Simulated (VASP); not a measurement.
# TePb2S (P4/mmm) in VASP: a series of runs

The runs below take TePb2S through single point, with LDA.

All numbers are computed with VASP 6.6.1; they aren't measurements. Logs are shortened: lines on timing, memory, paths and dates and some standing lists are left out, and cuts for length are marked.

## (1) The cell of the first run

The structure is tetragonal, space group P4/mmm (No. 123). The conventional cell has a = 4.474 Å, b = 4.474 Å, c = 6.224 Å, α = 90.00°, β = 90.00°, γ = 90.00°. Within 4.1 Å of Te (site symmetry 4/mmm) lie 6 Pb at 3.11 to 3.16 Å. Pb (site symmetry 4/mmm) has 2 S at 3.11 Å and 4 Te at 3.16 Å within 4.1 Å. Within 4.1 Å of Pb (site symmetry 4/mmm) lie 2 Te at 3.11 Å and 4 S at 3.16 Å. S (site symmetry 4/mmm) has 6 Pb at 3.11 to 3.16 Å within 4.1 Å.

## (2) Single point, LDA

INCAR

```
SYSTEM = TePb2S
PREC = Accurate
ENCUT = 500
EDIFF = 1E-6
ISMEAR = -1
SIGMA = 0.05
LREAL = .FALSE.
LASPH = .TRUE.
NELM = 120
ALGO = Normal
ISIF = 2
LWAVE = .FALSE.
LCHARG = .FALSE.
NBANDS = 28
GGA_COMPAT = .FALSE.
```

KPOINTS

```
Automatic mesh
0
G
  4 4 4
  0 0 0
```

POSCAR

```
TePb2S
1.0
    4.4744900000      0.0000000000      0.0000000000
    0.0000000000      4.4744900000      0.0000000000
    0.0000000000      0.0000000000      6.2238330000
Te Pb S
1 2 1
Direct
    0.5000000000      0.5000000000      0.0000000000
    0.0000000000      0.0000000000      0.0000000000
    0.5000000000      0.5000000000      0.5000000000
    0.0000000000      0.0000000000      0.5000000000
```

Potentials or basis: VASP PAW LDA potentials, release 64 (Te, Pb_d, S).

Launch:

```sh
$ cat potpaw_LDA.64/Te/POTCAR potpaw_LDA.64/Pb_d/POTCAR potpaw_LDA.64/S/POTCAR > POTCAR
$ mpirun -np 1 vasp_std > vasp.out
```

OUTCAR:

```text
SYSTEM = TePb2S
   PREC = Accurate
   ENCUT = 500
   EDIFF = 1E-6
   ISMEAR = -1
   LREAL = .FALSE.
   LASPH = .TRUE.
   NELM = 120
   ISIF = 2

 ion  position               nearest neighbor table
   1  0.500  0.500  0.000-   3 3.11   3 3.11   2 3.16   2 3.16   2 3.16   2 3.16
   2  0.000  0.000  0.000-   4 3.11   4 3.11   1 3.16   1 3.16   1 3.16   1 3.16
   3  0.500  0.500  0.500-   1 3.11   1 3.11   4 3.16   4 3.16   4 3.16   4 3.16
   4  0.000  0.000  0.500-   2 3.11   2 3.11   3 3.16   3 3.16   3 3.16   3 3.16

  LATTYP: Found a simple tetragonal cell.
 ALAT       =     4.4744900000
 C/A-ratio  =     1.3909591931

  Lattice vectors:

 A1 = (   4.4744900000,   0.0000000000,   0.0000000000)
 A2 = (   0.0000000000,   4.4744900000,   0.0000000000)
 A3 = (   0.0000000000,   0.0000000000,   6.2238330000)

Analysis of symmetry for initial positions (statically):
=====================================================================
 Subroutine PRICEL returns:
 Original cell was already a primitive cell.

 Routine SETGRP: Setting up the symmetry group for a
 simple tetragonal supercell.

 Subroutine GETGRP returns: Found 16 space group operations
 (whereof 16 operations were pure point group operations)
 out of a pool of 16 trial point group operations.

The static configuration has the point symmetry D_4h.

Analysis of symmetry for dynamics (positions and initial velocities):
=====================================================================
 Subroutine PRICEL returns:
 Original cell was already a primitive cell.

 Routine SETGRP: Setting up the symmetry group for a
 simple tetragonal supercell.

 Subroutine GETGRP returns: Found 16 space group operations
 (whereof 16 operations were pure point group operations)
 out of a pool of 16 trial point group operations.

The dynamic configuration has the point symmetry D_4h.

 Subroutine INISYM returns: Found 16 space group operations
 (whereof 16 operations are pure point group operations),
 and found     1 'primitive' translations

----------------------------------------------------------------------------------------

                                     Primitive cell

  volume of cell :     124.6077

  direct lattice vectors                    reciprocal lattice vectors
     4.474490000  0.000000000  0.000000000     0.223489157  0.000000000  0.000000000
     0.000000000  4.474490000  0.000000000     0.000000000  0.223489157  0.000000000
     0.000000000  0.000000000  6.223833000     0.000000000  0.000000000  0.160672692

  length of vectors
     4.474490000  4.474490000  6.223833000     0.223489157  0.223489157  0.160672692

  position of ions in fractional coordinates (direct lattice)
     0.500000000  0.500000000  0.000000000
     0.000000000  0.000000000  0.000000000
     0.500000000  0.500000000  0.500000000
     0.000000000  0.000000000  0.500000000

  ion indices of the primitive-cell ions
   primitive index   ion index
                 1           1
                 2           2
                 3           3
                 4           4

----------------------------------------------------------------------------------------

 KPOINTS: Automatic mesh

Automatic generation of k-mesh.
 Grid dimensions read from file:
 generate k-points for:    4    4    4

 Generating k-lattice:

  Cartesian coordinates                     Fractional coordinates (reciprocal lattice)
     0.055872289  0.000000000  0.000000000     0.250000000  0.000000000  0.000000000
     0.000000000  0.055872289  0.000000000     0.000000000  0.250000000  0.000000000
     0.000000000  0.000000000  0.040168173     0.000000000  0.000000000  0.250000000

  Length of vectors
     0.055872289  0.055872289  0.040168173

  Shift w.r.t. Gamma in fractional coordinates (k-lattice)
     0.000000000  0.000000000  0.000000000

 Subroutine IBZKPT returns following result:
 ===========================================

 Found     18 irreducible k-points:

 Following reciprocal coordinates:
            Coordinates               Weight
  0.000000  0.000000  0.000000      1.000000
  0.250000  0.000000  0.000000      4.000000
  0.500000  0.000000  0.000000      2.000000
  0.250000  0.250000  0.000000      4.000000
  0.500000  0.250000  0.000000      4.000000
  0.500000  0.500000  0.000000      1.000000
[... 10 lines left out ...]
  0.500000  0.250000  0.500000      4.000000
  0.500000  0.500000  0.500000      1.000000
   k-points           NKPTS =     18   k-points in BZ     NKDIM =     18   number of bands    NBANDS=     28
   number of dos      NEDOS =    301   number of ions     NIONS =      4
   total plane-waves  NPLWV =  62208
   dimension x,y,z NGX =    36 NGY =   36 NGZ =   48
   dimension x,y,z NGXF=    72 NGYF=   72 NGZF=   96
   ions per type =               1   2   1
   NGX,Y,Z   is equivalent  to a cutoff of  13.38, 13.38, 12.82 a.u.
   NGXF,Y,Z  is equivalent  to a cutoff of  26.75, 26.75, 25.64 a.u.
 SYSTEM =  TePb2S
   PREC   = accura    normal or accurate (medium, high low for compatibility)
   ISTART =      0    job   : 0-new  1-cont  2-samecut
   ICHARG =      2    charge: 1-file 2-atom 10-const
   ISPIN  =      1    spin polarized calculation?
   LNONCOLLINEAR =      F non collinear calculations
   LSORBIT =      F    spin-orbit coupling
   LASPH  =      T    aspherical Exc in radial PAW
   ENCUT  =  500.0 eV  36.75 Ry    6.06 a.u.   8.16  8.16 11.35*2*pi/ulx,y,z
   NELM   =    120;   NELMIN=  2; NELMDL= -5     # of ELM steps
   EDIFF  = 0.1E-05   stopping-criterion for ELM
   LREAL  =      F    real-space projection
   EDIFFG = 0.1E-04   stopping-criterion for IOM
   NSW    =      0    number of steps for IOM
   IBRION =     -1    ionic relax: 0-MD 1-quasi-New 2-CG
   NFREE  =      0    steps in history (QN), initial steepest desc. (CG)
   ISIF   =      2    stress and relaxation
   ISYM   =      2    0-nonsym 1-usesym 2-fastsym
   POTIM  = 0.5000    time-step for ionic-motion
   TEBEG  =    0.0;   TEEND  =   0.0 temperature during run
   PSTRESS=    0.0 pullay stress
   NELECT =      40.0000    total number of electrons
   NUPDOWN=      -1.0000    fix difference up-down
   EMIN   =  10.00;   EMAX   =-10.00  energy-range for DOS
   EFERMI =   0.00;   METHOD = LEGACY
   ISMEAR =    -1;   SIGMA  =   0.05  broadening in eV -4-tet -1-fermi 0-gaus
   EFERMI_NEDOS =   21; number of points for ismear=-14 and -15
   IALGO  =     38    algorithm
   IMIX   =      4    mixing-type and parameters
     AMIX     =   0.40;   BMIX     =  1.00
     AMIX_MAG =   1.60;   BMIX_MAG =  1.00
  volume/ion in A,a.u.               =      31.15       210.22
  Fermi-wavevector in a.u.,A,eV,Ry     =   1.120933  2.118257 17.095608  1.256492
  Thomas-Fermi vector in A             =   2.257583
   LORBIT       =      0    0 simple, 1 ext, 2 COOP (PROOUT), +10 PAW based schemes
   GGA     = CA    functional components
   LHFCALC =     F    Hartree Fock is set to
   AEXX    =    0.0000 exact exchange contribution
   IVDW    =     0    specifies the selected vdW correction
   LEPSILON=     F    determine dielectric tensor
   LRPA    =     F    only Hartree local field effects (RPA)
 non-spin polarized calculation
  energy-cutoff  :      500.00
  volume of cell :      124.61
 maximum number of plane-waves:      3192
 NGX is ok and might be reduce to    36

 number of electron      39.9999991 magnetization

 Free energy of the ion-electron system (eV)
  ---------------------------------------------------
  ext. energy  EPLUGINS =         0.00000000
  ---------------------------------------------------
  free energy    TOTEN  =       -18.29362013 eV

  energy without entropy =      -18.28809133  energy(sigma->0) =      -18.29085573

 E-fermi :   5.0808     XC(G=0):  -9.5926

 val. band max:        5.0466879568   @ k =   0.5000   0.0000   0.5000
 cond. band min:       5.0848010296   @ k =   0.5000   0.0000   0.5000
 fundamental gap:      0.0381130728
 Fermi energy:         5.0807630462

 k-point     1 :       0.0000    0.0000    0.0000
  band No.  band energies     occupation
      1     -11.8067      2.00000
      2     -11.7402      2.00000
      3     -11.7354      2.00000
      4     -11.7169      2.00000
      5     -11.7169      2.00000
      6     -11.7102      2.00000
[... 20 lines left out ...]
     27      11.2201      0.00000
     28      11.2212      0.00000

 k-point     2 :       0.2500    0.0000    0.0000
  band No.  band energies     occupation
      1     -11.7897      2.00000
      2     -11.7509      2.00000
      3     -11.7269      2.00000
      4     -11.7166      2.00000
      5     -11.7125      2.00000
      6     -11.7091      2.00000
[... 20 lines left out ...]
     27      10.8670      0.00000
     28      11.1799      0.00000

 k-point     3 :       0.5000    0.0000    0.0000
  band No.  band energies     occupation
      1     -11.7711      2.00000
      2     -11.7616      2.00000
      3     -11.7272      2.00000
      4     -11.7147      2.00000
      5     -11.7068      2.00000
      6     -11.6998      2.00000
[... 20 lines left out ...]
     27      12.3161      0.00000
     28      12.5279      0.00000

 k-point     4 :       0.2500    0.2500    0.0000
  band No.  band energies     occupation
      1     -11.7992      2.00000
      2     -11.7492      2.00000
      3     -11.7229      2.00000
      4     -11.7184      2.00000
      5     -11.7143      2.00000
      6     -11.7113      2.00000
[... 392 lines left out ...]
     27      12.1300      0.00000
     28      12.5582      0.00000

 k-point    17 :       0.5000    0.2500    0.5000
  band No.  band energies     occupation
      1     -11.7880      2.00000
      2     -11.7559      2.00000
      3     -11.7202      2.00000
      4     -11.7174      2.00000
      5     -11.7090      2.00000
      6     -11.7074      2.00000
[... 20 lines left out ...]
     27      12.2996      0.00000
     28      12.3626      0.00000

 k-point    18 :       0.5000    0.5000    0.5000
  band No.  band energies     occupation
      1     -11.8096      2.00000
      2     -11.7507      2.00000
      3     -11.7328      2.00000
      4     -11.7146      2.00000
      5     -11.7146      2.00000
      6     -11.6923      2.00000
[... 20 lines left out ...]
     27      12.1942      0.00000
     28      12.1943      0.00000

------------------------ aborting loop because EDIFF is reached ----------------------------------------

  FORCE on cell =-STRESS in cart. coord.  units (eV):
  Direction    XX          YY          ZZ          XY          YZ          ZX
  --------------------------------------------------------------------------------------
  -------------------------------------------------------------------------------------
  Total       -3.0641858     -3.0641858     -1.5906790      0.0000000      0.0000000      0.0000000
  in kB      -39.3985883    -39.3985883    -20.4525805      0.0000000      0.0000000      0.0000000
  external PRESSURE =     -33.0832524 kB  Pullay stress =       0.0000000 kB

 VOLUME and BASIS-vectors are now :
 -----------------------------------------------------------------------------
  energy-cutoff  :      500.00
  volume of cell :      124.61
      direct lattice vectors                 reciprocal lattice vectors
     4.474490000  0.000000000  0.000000000     0.223489157  0.000000000  0.000000000
     0.000000000  4.474490000  0.000000000     0.000000000  0.223489157  0.000000000
     0.000000000  0.000000000  6.223833000     0.000000000  0.000000000  0.160672692

 POSITION                                       TOTAL-FORCE (eV/Angst)
 -----------------------------------------------------------------------------------
      2.23725      2.23725      0.00000         0.000000      0.000000      0.000000
      0.00000      0.00000      0.00000         0.000000      0.000000      0.000000
      2.23725      2.23725      3.11192         0.000000      0.000000      0.000000
      0.00000      0.00000      3.11192         0.000000      0.000000      0.000000
 -----------------------------------------------------------------------------------
    total drift:                                0.000000      0.000000      0.000000

  FREE ENERGIE OF THE ION-ELECTRON SYSTEM (eV)
  ---------------------------------------------------
  free  energy   TOTEN  =       -18.2936201324 eV

  energy  without entropy=      -18.2880913335  energy(sigma->0) =      -18.29085573
```

It took 73 s on 1 thread of Intel Xeon (Emerald Rapids), shared host; peak memory 0.22 GiB.

Results:

| Item | Value |
| --- | --- |
| Free energy | -18.2936 eV |
| Pressure | -3.3 GPa |
| Band gap on the k mesh | 0.04 eV |

Stress tensor (GPa, compression positive):
```
-3.94  0.00  0.00
 0.00 -3.94  0.00
 0.00  0.00 -2.05
```

Levels at points of the mesh, in eV from the valence-band top:
```tsv
k point	band 17	band 18	band 19	band 20	band 21	band 22	band 23	band 24
(0.00, 0.00, 0.00)	-2.95	-1.70	-1.56	-1.56	3.44	4.02	4.02	4.20
(0.50, 0.00, 0.00)	-1.48	-1.26	-0.99	-0.68	1.37	1.50	1.57	2.30
(0.50, 0.50, 0.00)	-3.21	-2.80	-2.77	-2.77	3.57	3.57	4.40	4.40
(0.00, 0.00, 0.50)	-2.19	-2.19	-1.50	-1.29	2.14	2.58	3.89	3.89
(0.50, 0.00, 0.50)	-1.17	-1.05	-0.06	0.00	0.04	0.81	1.20	1.31
(0.50, 0.50, 0.50)	-3.49	-3.49	-0.88	-0.22	1.69	1.87	3.77	3.77
```

Caveat: the cell stands under tension; spin-orbit coupling is left out, which moves the levels of the heavy elements. A k mesh can miss the band edges.

## (3) Single point, LDA

This run uses another cell than the first one, of 32.11 Å³/atom.

INCAR

```
  PREC = Accurate
  ENCUT = 500
  EDIFF = 1E-6
  ISMEAR = -1
  SIGMA = 0.05
  LREAL = F
  LASPH = T
  NELM = 120
  ALGO = Normal
  ISIF = 2
  LWAVE = F
  LCHARG = T
  GGA = CA
  LELF = T
  LVHAR = T
  NBANDS = 28
  GGA_COMPAT = F
```

KPOINTS

```
regular mesh
0
Gamma
  4 4 4
```

Changes to POSCAR since step 2:

```diff
@@ -4,3 +4,3 @@
     0.0000000000      4.4744900000      0.0000000000
-    0.0000000000      0.0000000000      6.2238330000
+    0.0000000000      0.0000000000      6.4143585000
 Te Pb S
```

Potentials or basis: VASP PAW LDA potentials, release 64 (Te, Pb_d, S).

Launch:

```sh
$ cat potpaw_LDA.64/Te/POTCAR potpaw_LDA.64/Pb_d/POTCAR potpaw_LDA.64/S/POTCAR > POTCAR
$ mpirun -np 1 vasp_std > vasp.out
```

OUTCAR:

```text
PREC = Accurate
   ENCUT = 500
   EDIFF = 1E-6
   ISMEAR = -1
   LREAL = F
   LASPH = T
   NELM = 120
   ISIF = 2
   GGA = CA

 ion  position               nearest neighbor table
   1  0.500  0.500  0.000-   2 3.16   2 3.16   2 3.16   2 3.16   3 3.21   3 3.21
   2  0.000  0.000  0.000-   1 3.16   1 3.16   1 3.16   1 3.16   4 3.21   4 3.21
   3  0.500  0.500  0.500-   4 3.16   4 3.16   4 3.16   4 3.16   1 3.21   1 3.21
   4  0.000  0.000  0.500-   3 3.16   3 3.16   3 3.16   3 3.16   2 3.21   2 3.21

  LATTYP: Found a simple tetragonal cell.
[... 749 lines left out ...]
  --------------------------------------------------------------------------------------
  -------------------------------------------------------------------------------------
  Total       -3.2378772     -3.2378772     -4.0661695      0.0000000      0.0000000      0.0000000
  in kB      -40.3952823    -40.3952823    -50.7289349      0.0000000      0.0000000      0.0000000
  external PRESSURE =     -43.8398332 kB  Pullay stress =       0.0000000 kB

 VOLUME and BASIS-vectors are now :
 -----------------------------------------------------------------------------
  energy-cutoff  :      500.00
  volume of cell :      128.42
      direct lattice vectors                 reciprocal lattice vectors
     4.474490000  0.000000000  0.000000000     0.223489157  0.000000000  0.000000000
     0.000000000  4.474490000  0.000000000     0.000000000  0.223489157  0.000000000
     0.000000000  0.000000000  6.414358500     0.000000000  0.000000000  0.155900235

 POSITION                                       TOTAL-FORCE (eV/Angst)
 -----------------------------------------------------------------------------------
      2.23725      2.23725      0.00000         0.000000      0.000000      0.000000
      0.00000      0.00000      0.00000         0.000000      0.000000      0.000000
      2.23725      2.23725      3.20718         0.000000      0.000000      0.000000
      0.00000      0.00000      3.20718         0.000000      0.000000      0.000000
 -----------------------------------------------------------------------------------
    total drift:                                0.000000      0.000000      0.000000

  FREE ENERGIE OF THE ION-ELECTRON SYSTEM (eV)
  ---------------------------------------------------
  free  energy   TOTEN  =       -18.2078133098 eV

  energy  without entropy=      -18.2036772722  energy(sigma->0) =      -18.20574529
```

OSZICAR:

```text
N       E                     dE             d eps       ncg     rms          rms(c)
DAV:   1     0.391910916490E+03    0.39191E+03   -0.17724E+04  1008   0.140E+03
DAV:   2     0.230326082049E+02   -0.36888E+03   -0.35809E+03  1020   0.376E+02
DAV:   3    -0.170209769417E+02   -0.40054E+02   -0.39193E+02  1332   0.143E+02
DAV:   4    -0.188816856164E+02   -0.18607E+01   -0.18539E+01  1228   0.337E+01
DAV:   5    -0.189685377497E+02   -0.86852E-01   -0.86842E-01  1356   0.710E+00    0.515E+00
DAV:   6    -0.182228940914E+02    0.74564E+00   -0.22998E+00  1360   0.760E+00    0.331E+00
DAV:   7    -0.182175026957E+02    0.53914E-02   -0.26294E-01  1088   0.209E+00    0.196E+00
DAV:   8    -0.182092088650E+02    0.82938E-02   -0.38754E-02  1112   0.119E+00    0.333E-01
DAV:   9    -0.182076801992E+02    0.15287E-02   -0.89480E-03  1308   0.480E-01    0.224E-01
DAV:  10    -0.182078620800E+02   -0.18188E-03   -0.11556E-03  1136   0.178E-01    0.599E-02
DAV:  11    -0.182078134161E+02    0.48664E-04   -0.41100E-04  1260   0.986E-02    0.289E-02
DAV:  12    -0.182078168111E+02   -0.33950E-05   -0.47366E-05  1008   0.322E-02    0.202E-02
DAV:  13    -0.182078132567E+02    0.35543E-05   -0.30635E-05  1208   0.256E-02    0.718E-03
DAV:  14    -0.182078133098E+02   -0.53056E-07   -0.37092E-06   868   0.109E-02
   1 F= -.18207813E+02 E0= -.18205745E+02  d E =-.413604E-02
```

stdout:

```text
POSCAR found type information on POSCAR TePbS
 POSCAR found :  3 types and       4 ions
 scaLAPACK will be used
 LDA part: xc-table for (Slater(with rela. corr.)+CA(PZ))
 , standard interpolation
 POSCAR, INCAR and KPOINTS ok, starting setup
 FFT: planning ... GRIDC
 FFT: planning ... GRID_SOFT
 FFT: planning ... GRID
 WAVECAR not read
 entering main loop
```

Run time: 48 s. Hardware: 1 thread of Intel Xeon 8481C, shared host; peak memory 0.23 GiB.

What came out:

```yaml
Free_energy: -18.2078 eV
Pressure: -4.4 GPa
Band_gap_on_the_k_mesh: 0.07 eV
```

Stress tensor (GPa, compression positive):
```
-4.04  0.00  0.00
 0.00 -4.04  0.00
 0.00  0.00 -5.07
```

Caveat: the cell stands under tension; spin-orbit coupling is left out, which moves the levels of the heavy elements.
